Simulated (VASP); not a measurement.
A run of VASP 6.6.1 is set up as follows.

The input INCAR:

```
PREC = Accurate ; ENCUT = 500
EDIFF = 1E-6 ; ISMEAR = 0
SIGMA = 0.05 ; LREAL = F
LASPH = T ; NELM = 200
ALGO = Normal ; ISIF = 2
LWAVE = F ; LCHARG = F
GGA = PE ; NBANDS = 15
GGA_COMPAT = F ; LMAXMIX = 6
```

File KPOINTS:

```
regular mesh
0
Gamma
  10 10 10
```

POSCAR

```
AcP
1.0
    3.6987292316      0.0000000000      0.0000000000
    0.0000000000      3.6987292316      0.0000000000
    0.0000000000      0.0000000000      3.6987292316
Ac P
1 1
Direct
    0.0000000000      0.0000000000      0.0000000000
    0.5000000000      0.5000000000      0.5000000000
```

Potentials or basis: VASP PAW PBE potentials, release 64 (Ac, P).

The run is started by

```console
$ cat potpaw_PBE.64/Ac/POTCAR potpaw_PBE.64/P/POTCAR > POTCAR
$ mpirun -np 1 vasp_std > vasp.out
```

(1) Predict the band gap on the k mesh.

(2) What does it give for the pressure?

## Answers

(1) zero (bands 8 and 9 overlap by 0.42 eV).

(2) 4.2 GPa.

Caveat: the cell stands under pressure; spin-orbit coupling is left out, which moves the levels of the heavy elements.

Run time: the PBE single point behind this (2 atoms in its input) took 56 s on one MPI rank of Intel Xeon 8259CL. The host was shared with other jobs.
